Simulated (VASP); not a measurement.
# Cu (Fmmm) in VASP: a series of runs, part 2 of 2

VASP 6.6.1.

## Step 4: Single point, PBEsol (strain +0.0100 x Voigt [0, 0, 0, 0, 0, 1])

The input, INCAR:

```
  ALGO = Fast
  EDIFF = 1E-6
  ENCUT = 520
  GGA = PS
  ISIF = 2
  ISMEAR = 0
  LASPH = T
  LCHARG = F
  LREAL = F
  LWAVE = F
  NBANDS = 12
  NELM = 60
  PREC = Accurate
  SIGMA = 0.15
```

The input, KPOINTS:

```
k-points
0
Gamma
  30 30 30
```

The input, POSCAR:

```
Cu
1.0
   -1.4378662710      1.4378662710      1.3600071991
    1.4378662710     -1.4378662710      1.3600071991
    1.4523171882      1.4523171882     -1.3600071991
Cu
1
Direct
    0.0000000000      0.0000000000      0.0000000000
```

Potentials or basis: VASP PAW PBE potentials, release 64 (Cu).

Started as:

```
cat potpaw_PBE.64/Cu/POTCAR > POTCAR
mpirun -np 1 vasp_std > vasp.out
```

OUTCAR:

```text
EDIFF = 1E-6
   ENCUT = 520
   GGA = PS
   ISIF = 2
   ISMEAR = 0
   LASPH = T
   LREAL = F
   NELM = 60
   PREC = Accurate

 ion  position               nearest neighbor table
   1  0.000  0.000  0.000-

  LATTYP: Found a face centered orthorhombic cell.
 ALAT       =     2.7200143982
 B/A-ratio  =     1.4951758952
 C/A-ratio  =     1.5102027885

  Lattice vectors:

 A1 = (   2.8901834592,   0.0144509172,   0.0000000000)
 A2 = (   1.4523171882,   1.4523171882,   1.3600071991)
 A3 = (   1.4378662710,  -1.4378662710,   1.3600071991)

Analysis of symmetry for initial positions (statically):
=====================================================================
 Subroutine PRICEL returns:
 Original cell was already a primitive cell.

 Routine SETGRP: Setting up the symmetry group for a
 face centered orthorhombic supercell.

 Subroutine GETGRP returns: Found  8 space group operations
 (whereof  8 operations were pure point group operations)
 out of a pool of  8 trial point group operations.

The static configuration has the point symmetry D_2h.

Analysis of symmetry for dynamics (positions and initial velocities):
=====================================================================
 Subroutine PRICEL returns:
 Original cell was already a primitive cell.

 Routine SETGRP: Setting up the symmetry group for a
 face centered orthorhombic supercell.

 Subroutine GETGRP returns: Found  8 space group operations
 (whereof  8 operations were pure point group operations)
 out of a pool of  8 trial point group operations.

The dynamic configuration has the point symmetry D_2h.

 Subroutine INISYM returns: Found  8 space group operations
 (whereof  8 operations are pure point group operations),
 and found     1 'primitive' translations

----------------------------------------------------------------------------------------

                                     Primitive cell

  volume of cell :      11.3601

  direct lattice vectors                    reciprocal lattice vectors
    -1.437866271  1.437866271  1.360007199    -0.001730037  0.346007447  0.367645113
     1.437866271 -1.437866271  1.360007199     0.346007447 -0.001730037  0.367645113
     1.452317188  1.452317188 -1.360007199     0.344277410  0.344277410  0.000000000

  length of vectors
     2.446331623  2.446331623  2.463345289     0.504863423  0.504863423  0.486881782

  position of ions in fractional coordinates (direct lattice)
     0.000000000  0.000000000  0.000000000

  ion indices of the primitive-cell ions
   primitive index   ion index
                 1           1

----------------------------------------------------------------------------------------

 KPOINTS: k-points

Automatic generation of k-mesh.
 Grid dimensions read from file:
 generate k-points for:   30   30   30

 Generating k-lattice:

  Cartesian coordinates                     Fractional coordinates (reciprocal lattice)
    -0.000057668  0.011533582  0.012254837     0.033333333  0.000000000 -0.000000000
     0.011533582 -0.000057668  0.012254837     0.000000000  0.033333333 -0.000000000
     0.011475914  0.011475914  0.000000000     0.000000000  0.000000000  0.033333333

  Length of vectors
     0.016828781  0.016828781  0.016229393

  Shift w.r.t. Gamma in fractional coordinates (k-lattice)
     0.000000000  0.000000000  0.000000000

 Subroutine IBZKPT returns following result:
 ===========================================

 Found   3736 irreducible k-points:

 Following reciprocal coordinates:
            Coordinates               Weight
  0.000000  0.000000  0.000000      1.000000
  0.033333  0.000000  0.000000      8.000000
  0.066667  0.000000  0.000000      8.000000
  0.100000  0.000000 -0.000000      8.000000
  0.133333  0.000000  0.000000      8.000000
  0.166667  0.000000 -0.000000      8.000000
[... 16 lines left out ...]
  0.233333  0.033333  0.000000      8.000000
  0.266667  0.033333  0.000000      8.000000
 [... further k-points ...]
   k-points           NKPTS =   3736   k-points in BZ     NKDIM =   3736   number of bands    NBANDS=     12
   number of dos      NEDOS =    301   number of ions     NIONS =      1
   total plane-waves  NPLWV =   5832
   dimension x,y,z NGX =    18 NGY =   18 NGZ =   18
   dimension x,y,z NGXF=    36 NGYF=   36 NGZF=   36
   ions per type =               1
   NGX,Y,Z   is equivalent  to a cutoff of  12.23, 12.23, 12.15 a.u.
   NGXF,Y,Z  is equivalent  to a cutoff of  24.46, 24.46, 24.30 a.u.
 SYSTEM =  unknown system
   PREC   = accura    normal or accurate (medium, high low for compatibility)
   ISTART =      0    job   : 0-new  1-cont  2-samecut
   ICHARG =      2    charge: 1-file 2-atom 10-const
   ISPIN  =      1    spin polarized calculation?
   LNONCOLLINEAR =      F non collinear calculations
   LSORBIT =      F    spin-orbit coupling
   LASPH  =      T    aspherical Exc in radial PAW
   ENCUT  =  520.0 eV  38.22 Ry    6.18 a.u.   4.55  4.55  4.58*2*pi/ulx,y,z
   NELM   =     60;   NELMIN=  2; NELMDL= -5     # of ELM steps
   EDIFF  = 0.1E-05   stopping-criterion for ELM
   LREAL  =      F    real-space projection
   EDIFFG = 0.1E-04   stopping-criterion for IOM
   NSW    =      0    number of steps for IOM
   IBRION =     -1    ionic relax: 0-MD 1-quasi-New 2-CG
   NFREE  =      0    steps in history (QN), initial steepest desc. (CG)
   ISIF   =      2    stress and relaxation
   ISYM   =      2    0-nonsym 1-usesym 2-fastsym
   POTIM  = 0.5000    time-step for ionic-motion
   TEBEG  =    0.0;   TEEND  =   0.0 temperature during run
   PSTRESS=    0.0 pullay stress
   NELECT =      11.0000    total number of electrons
   NUPDOWN=      -1.0000    fix difference up-down
   EMIN   =  10.00;   EMAX   =-10.00  energy-range for DOS
   EFERMI =   0.00;   METHOD = LEGACY
   ISMEAR =     0;   SIGMA  =   0.15  broadening in eV -4-tet -1-fermi 0-gaus
   EFERMI_NEDOS =   21; number of points for ismear=-14 and -15
   IALGO  =     68    algorithm
   IMIX   =      4    mixing-type and parameters
     AMIX     =   0.40;   BMIX     =  1.00
     AMIX_MAG =   1.60;   BMIX_MAG =  1.00
  volume/ion in A,a.u.               =      11.36        76.66
  Fermi-wavevector in a.u.,A,eV,Ry     =   1.619616  3.060630 35.690195  2.623155
  Thomas-Fermi vector in A             =   2.713688
   LORBIT       =      0    0 simple, 1 ext, 2 COOP (PROOUT), +10 PAW based schemes
   GGA     = PS    functional components
   LHFCALC =     F    Hartree Fock is set to
   AEXX    =    0.0000 exact exchange contribution
   IVDW    =     0    specifies the selected vdW correction
   LEPSILON=     F    determine dielectric tensor
   LRPA    =     F    only Hartree local field effects (RPA)
 non-spin polarized calculation
 RMM-DIIS sequential band-by-band and
 Gauss-broadening in eV      SIGMA  =   0.15
  energy-cutoff  :      520.00
  volume of cell :       11.36
 maximum number of plane-waves:       321
   NGX =  9   NGY =  9   NGZ =  9

 number of electron      11.0000009 magnetization

 Free energy of the ion-electron system (eV)
  ---------------------------------------------------
  ext. energy  EPLUGINS =         0.00000000
  ---------------------------------------------------
  free energy    TOTEN  =        -4.27190119 eV

  energy without entropy =       -4.26799297  energy(sigma->0) =       -4.26994708

 E-fermi :   7.8847     XC(G=0): -13.1373

 val. band max:        7.8844404591   @ k =   0.5000   0.3667  -0.0000
 cond. band min:       7.8854477429   @ k =   0.2000   0.1000   0.2000
 fundamental gap:      0.0010072838
 Fermi energy:         7.8847358801

 k-point     1 :       0.0000    0.0000    0.0000
  band No.  band energies     occupation
      1      -1.7936      2.00000
      2       4.4984      2.00000
      3       4.7224      2.00000
      4       4.7915      2.00000
      5       5.5867      2.00000
      6       5.8607      2.00000
      7      32.4190      0.00000
      8      32.8693      0.00000
      9      34.3142      0.00000
     10      36.6198      0.00000
     11      36.8787      0.00000
     12      37.1857      0.00000
[... 331 lines left out ...]
 k-point    24 :       0.2667    0.0333    0.0000
  band No.  band energies     occupation
      1       1.1478      2.00000
      2       4.1226      2.00000
      3       4.6452      2.00000
      4       5.6394      2.00000
      5       5.7232      2.00000
      6       5.8239      2.00000
      7      20.4596      0.00000
      8      27.0110      0.00000
      9      27.7977      0.00000
     10      30.4645      0.00000
     11      33.0760      0.00000
     12      38.2416      0.00000

 [... further k-points ...]

------------------------ aborting loop because EDIFF is reached ----------------------------------------

  FORCE on cell =-STRESS in cart. coord.  units (eV):
  Direction    XX          YY          ZZ          XY          YZ          ZX
  --------------------------------------------------------------------------------------
  -------------------------------------------------------------------------------------
  Total        0.0615421      0.0615421      0.0716481     -0.0853476      0.0000000      0.0000000
  in kB        8.6796459      8.6796459     10.1049487    -12.0370663      0.0000000      0.0000000
  external PRESSURE =       9.1547468 kB  Pullay stress =       0.0000000 kB

 VOLUME and BASIS-vectors are now :
 -----------------------------------------------------------------------------
  energy-cutoff  :      520.00
  volume of cell :       11.36
      direct lattice vectors                 reciprocal lattice vectors
    -1.437866271  1.437866271  1.360007199    -0.001730037  0.346007447  0.367645113
     1.437866271 -1.437866271  1.360007199     0.346007447 -0.001730037  0.367645113
     1.452317188  1.452317188 -1.360007199     0.344277410  0.344277410  0.000000000

 POSITION                                       TOTAL-FORCE (eV/Angst)
 -----------------------------------------------------------------------------------
      0.00000      0.00000      0.00000        -0.000000     -0.000000     -0.000000
 -----------------------------------------------------------------------------------
    total drift:                                0.000000     -0.000000      0.000000

  FREE ENERGIE OF THE ION-ELECTRON SYSTEM (eV)
  ---------------------------------------------------
  free  energy   TOTEN  =        -4.2719011908 eV

  energy  without entropy=       -4.2679929689  energy(sigma->0) =       -4.26994708
```

OSZICAR:

```text
N       E                     dE             d eps       ncg     rms          rms(c)
DAV:   1     0.416297738864E+02    0.41630E+02   -0.53890E+03100196   0.155E+03
DAV:   2    -0.403731607179E+01   -0.45667E+02   -0.42150E+02 92544   0.205E+02
DAV:   3    -0.535278505451E+01   -0.13155E+01   -0.13067E+01103408   0.397E+01
DAV:   4    -0.536061768606E+01   -0.78326E-02   -0.78314E-02100904   0.271E+00
DAV:   5    -0.536068842510E+01   -0.70739E-04   -0.70738E-04104108   0.262E-01    0.831E+00
RMM:   6    -0.464924549163E+01    0.71144E+00   -0.34826E+00112439   0.346E+01    0.454E+00
RMM:   7    -0.428943975184E+01    0.35981E+00   -0.47956E-01111368   0.124E+01    0.109E+00
RMM:   8    -0.427413319997E+01    0.15307E-01   -0.16694E-02115362   0.130E+00    0.356E-01
RMM:   9    -0.427182603614E+01    0.23072E-02   -0.43146E-03116221   0.124E+00    0.223E-02
RMM:  10    -0.427189198444E+01   -0.65948E-04   -0.51416E-04118003   0.302E-01    0.104E-02
RMM:  11    -0.427189953266E+01   -0.75482E-05   -0.81040E-05123437   0.118E-01    0.112E-02
RMM:  12    -0.427190084408E+01   -0.13114E-05   -0.16962E-05122011   0.498E-02    0.358E-03
RMM:  13    -0.427190119077E+01   -0.34669E-06   -0.29401E-06 90354   0.177E-02
   1 F= -.42719012E+01 E0= -.42699471E+01  d E =-.390822E-02
```

stdout:

```text
POSCAR found type information on POSCAR Cu
 POSCAR found :  1 types and       1 ions
 scaLAPACK will be used
 -----------------------------------------------------------------------------
|                                                                             |
|                                                                             |
|     You enforced a specific xc type in the INCAR file but a different       |
[... 20 lines left out ...]
WARNING in EDDRMM: call to ZHEGV failed, returncode =   6  3     10
WARNING in EDDRMM: call to ZHEGV failed, returncode =   6  3      9
WARNING in EDDRMM: call to ZHEGV failed, returncode =   6  3      9
WARNING in EDDRMM: call to ZHEGV failed, returncode =   6  3      9
WARNING in EDDRMM: call to ZHEGV failed, returncode =   6  3      9
WARNING in EDDRMM: call to ZHEGV failed, returncode =   6  3      9
WARNING in EDDRMM: call to ZHEGV failed, returncode =   6  3     11
```

Run time: 3.9 min. Hardware: 1 thread of AMD EPYC 9R45 (Zen 5), shared host; peak memory 0.53 GiB.

Results:

```yaml
Free_energy: -4.2719 eV
Pressure: 0.9 GPa
Band_gap_on_the_k_mesh: zero (an odd number of electrons rules out a gap without spin polarisation)
```

Levels at points of the mesh, in eV from the Fermi level:
| k point | band 4 | band 5 | band 6 | band 7 | band 8 | band 9 |
| --- | --- | --- | --- | --- | --- | --- |
| (0.00, 0.00, 0.00) | -3.09 | -2.30 | -2.02 | 24.53 | 24.98 | 26.43 |
| (0.50, 0.00, 0.00) | -1.91 | -1.37 | -0.55 | 4.79 | 17.17 | 17.55 |
| (0.50, 0.50, 0.00) | -2.12 | -1.38 | -0.95 | 4.22 | 18.84 | 19.16 |
| (0.00, 0.00, 0.50) | -2.08 | -1.41 | -1.10 | 4.01 | 18.98 | 19.38 |
| (0.50, 0.50, 0.50) | -1.55 | -1.51 | 7.54 | 7.60 | 9.95 | 13.29 |

Caveat: the cell differs from its parent crystal (strain +0.0100 x Voigt [0, 0, 0, 0, 0, 1]); the PAW data sets were made with another functional, which shifts forces and pressure a little.

## Step 5: Overview

| cell | further INCAR settings | gap on the mesh (eV) | pressure (GPa) |
| --- | --- | --- | --- |
| a = 2.429, b = 2.429, c = 2.480 Å, angles 107.9, 107.9, 111.9°, 1 atom | ALGO = Fast; EDIFF = 1e-06; NBANDS = 12 | none | 1.1 |
| a = 2.472, b = 2.472, c = 2.438 Å, angles 107.9, 107.9, 113.2°, 1 atom | ALGO = Fast; EDIFF = 1e-07; NBANDS = 12 | none | 1.2 |
| a = 2.446, b = 2.446, c = 2.463 Å, angles 107.9, 107.9, 112.4°, 1 atom | ALGO = Fast; EDIFF = 1e-06; NBANDS = 12 | none | 0.9 |

Alike in all rows: task single point; level PBEsol; potentials or basis VASP PAW PBE potentials, release 64 (Cu); no spin polarisation; k mesh 30 × 30 × 30; cutoff (eV) 520; smearing gaussian 0.15 eV.

Caveats: the PAW data sets were made with another functional, which shifts forces and pressure a little.

Absolute energies hang on the potentials; compare differences alone.
